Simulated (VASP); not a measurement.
# Si2PtN4 (P-42m) in VASP: further runs, part 2 of 2

VASP 6.6.1.

**3. Relaxation of cell and atoms, PBE**

This run uses another cell than the first one, of 13.56 Å³/atom.

INCAR

```
SYSTEM = Si2PtN4
PREC = Accurate ; ENCUT = 600
EDIFF = 1E-7 ; ISMEAR = 0
SIGMA = 0.15 ; LREAL = .FALSE.
LASPH = .TRUE. ; NELM = 120
ALGO = Normal ; ISIF = 3
LWAVE = .FALSE. ; LCHARG = .FALSE.
GGA = PE ; IBRION = 2
NSW = 36 ; EDIFFG = -0.08
GGA_COMPAT = .FALSE. ; NELMIN = 4
```

KPOINTS

```
Automatic mesh
0
G
  3 3 3
  0 0 0
```

POSCAR

```
Si2PtN4
1.0
    4.4998663800      0.0000000000      0.0000000000
    0.0000000000      4.4998663800      0.0000000000
    0.0000000000      0.0000000000      4.6861196800
Si Pt N
2 1 4
Direct
    0.0000000000      0.5000000000      0.5000000000
    0.5000000000      0.0000000000      0.5000000000
    0.0000000000      0.0000000000      0.0000000000
    0.7412149900      0.7412149900      0.2374330000
    0.2587850100      0.2587850100      0.2374330000
    0.2587850100      0.7412149900      0.7625670000
    0.7412149900      0.2587850100      0.7625670000
```

Potentials or basis: VASP PAW PBE potentials, release 64 (Si, Pt, N).

The run is started by

```
$ cat potpaw_PBE.64/Si/POTCAR potpaw_PBE.64/Pt/POTCAR potpaw_PBE.64/N/POTCAR > POTCAR
$ mpirun -np 1 vasp_std > vasp.out
```

OUTCAR:

```text
SYSTEM = Si2PtN4
   PREC = Accurate
   ENCUT = 600
   EDIFF = 1E-7
   ISMEAR = 0
   LREAL = .FALSE.
   LASPH = .TRUE.
   NELM = 120
   ISIF = 3
   GGA = PE
   IBRION = 2
   NSW = 36
   EDIFFG = -0.08
   NELMIN = 4

 ion  position               nearest neighbor table
   1  0.000  0.500  0.500-   4 2.01   5 2.01   6 2.01   7 2.01   3 3.25   3 3.25   3 3.25   3 3.25

   2  0.500  0.000  0.500-   4 2.01   5 2.01   6 2.01   7 2.01   3 3.25   3 3.25   3 3.25   3 3.25

   3  0.000  0.000  0.000-   4 1.99   5 1.99   6 1.99   7 1.99   1 3.25   2 3.25   1 3.25   2 3.25
                             1 3.25   1 3.25   2 3.25   2 3.25
   4  0.741  0.741  0.237-   3 1.99   2 2.01   1 2.01
   5  0.259  0.259  0.237-   3 1.99   2 2.01   1 2.01
   6  0.259  0.741  0.763-   3 1.99   2 2.01   1 2.01
   7  0.741  0.259  0.763-   3 1.99   2 2.01   1 2.01

  LATTYP: Found a simple tetragonal cell.
 ALAT       =     4.4998663800
 C/A-ratio  =     1.0413908513

[... 293 lines left out ...]

[... ionic steps 4 to 8 ...]

--------------------------------------- Ionic step        9  -------------------------------------------

 number of electron      37.9999995 magnetization

------------------------ aborting loop because EDIFF is reached ----------------------------------------
[... 77 lines left out ...]
--------------------------------------- Ionic step       11  -------------------------------------------

 number of electron      37.9999996 magnetization

 Free energy of the ion-electron system (eV)
  ---------------------------------------------------
  ext. energy  EPLUGINS =         0.00000000
  ---------------------------------------------------
  free energy    TOTEN  =       -50.20778515 eV

  energy without entropy =      -50.15823448  energy(sigma->0) =      -50.18300981

 E-fermi :   6.3450     XC(G=0): -10.8723

 val. band max:        6.2577583844   @ k =   0.3333   0.0000   0.0000
 cond. band min:       6.4160349857   @ k =   0.3333   0.3333   0.3333
 fundamental gap:      0.1582766013
 Fermi energy:         6.3450312622

 k-point     1 :       0.0000    0.0000    0.0000
  band No.  band energies     occupation
      1     -11.7762      2.00000
      2      -8.5378      2.00000
      3      -8.5378      2.00000
      4      -8.5118      2.00000
      5      -3.0377      2.00000
      6      -0.9217      2.00000
[... 179 lines left out ...]
  FREE ENERGIE OF THE ION-ELECTRON SYSTEM (eV)
  ---------------------------------------------------
  free  energy   TOTEN  =       -50.2077851492 eV

  energy  without entropy=      -50.1582344792  energy(sigma->0) =      -50.18300981

 reached required accuracy - stopping structural energy minimisation
```

CONTCAR:

```text
Si2PtN4
   1.00000000000000
     4.1504678014912688    0.0000000000000000    0.0000000000000000
     0.0000000000000000    4.1504678014912688   -0.0000000000000000
     0.0000000000000000   -0.0000000000000000    4.8158826626468594
  Si              Pt              N
     2     1     4
Direct
     0.0000000000000000    0.5000000000000000    0.5000000000000000
     0.5000000000000000    0.0000000000000000    0.5000000000000000
     0.0000000000000000    0.0000000000000000    0.0000000000000000
     0.7533432906177565    0.7533432906177565    0.3007093076912725
     0.2466567093822432    0.2466567093822432    0.3007093076912725
     0.2466567093822432    0.7533432906177565    0.6992906923087272
     0.7533432906177565    0.2466567093822432    0.6992906923087272

  0.00000000E+00  0.00000000E+00  0.00000000E+00
  0.00000000E+00  0.00000000E+00  0.00000000E+00
  0.00000000E+00  0.00000000E+00  0.00000000E+00
  0.00000000E+00  0.00000000E+00  0.00000000E+00
  0.00000000E+00  0.00000000E+00  0.00000000E+00
  0.00000000E+00  0.00000000E+00  0.00000000E+00
  0.00000000E+00  0.00000000E+00  0.00000000E+00
```

It took 1.7 min on 1 thread of Intel Xeon 8481C, shared host; peak memory 0.24 GiB.

What came out:

```yaml
Free_energy: -50.2078 eV
Relaxed_volume: 11.85 Å³/atom
Relaxed_cell: a = 4.150 Å, b = 4.150 Å, c = 4.816 Å, α = 90.00°, β = 90.00°, γ = 90.00°
Space_group_after_relaxing_to_0.1_Å: P-42m (No. 111)
Energy_gained_by_relaxing: 602.5 meV/atom
Ionic_steps: 11
Pressure_after_relaxing: 0.2 GPa
Largest_force_after_relaxing: 0.047 eV/Å
Band_gap_on_the_k_mesh: zero (bands 19 and 20 overlap by 0.17 eV)
```

Forces on the atoms (eV/Å):
```
Si   0.000  0.000  0.000
Si   0.000  0.000  0.000
Pt   0.000  0.000  0.000
N    0.008  0.008  0.046
N   -0.008 -0.008  0.046
N   -0.008  0.008 -0.046
N    0.008 -0.008 -0.046
```

The path:
```
step  energy change (eV)  largest force (eV/Å)  pressure (GPa)  volume (Å³)
   1              0.0000                3.7706          -18.89        94.89
   2             -3.0688                2.1512           18.37        74.59
   3             -3.0890                2.3773           14.50        75.61
   4             -3.4153                2.5675           12.48        78.92
   5             -3.7401                0.8799           11.06        77.52
   6             -3.9799                0.9467           -8.35        85.86
   7             -4.0169                0.8854           -3.84        83.50
   8             -4.1966                0.3238           -1.94        83.51
   9             -4.2138                0.1913           -1.18        83.49
  10             -4.2147                0.0834            1.50        82.51
  11             -4.2175                0.0474            0.24        82.96
```

Final structure:
```cif
data_structure
_symmetry_space_group_name_H-M 'P 1'
_symmetry_Int_Tables_number 1
_cell_length_a 4.1505
_cell_length_b 4.1505
_cell_length_c 4.8159
_cell_angle_alpha 90.000
_cell_angle_beta 90.000
_cell_angle_gamma 90.000
_cell_volume 82.96
loop_
_atom_site_label
_atom_site_type_symbol
_atom_site_fract_x
_atom_site_fract_y
_atom_site_fract_z
_atom_site_occupancy
Si1 Si 0.00000 0.50000 0.50000 1
Si2 Si 0.50000 0.00000 0.50000 1
Pt1 Pt 0.00000 0.00000 0.00000 1
N1 N 0.75334 0.75334 0.30071 1
N2 N 0.24666 0.24666 0.30071 1
N3 N 0.24666 0.75334 0.69929 1
N4 N 0.75334 0.24666 0.69929 1
```

Caveat: the k points lie up to 0.50 Å⁻¹ apart in the final cell; spin-orbit coupling is left out, which moves the levels of the heavy elements; the relaxation stopped at a loose force limit of 0.08 eV/Å, so its end isn't a converged minimum.

The gap in the log of VASP goes by the Fermi energy; the results here count the filled bands.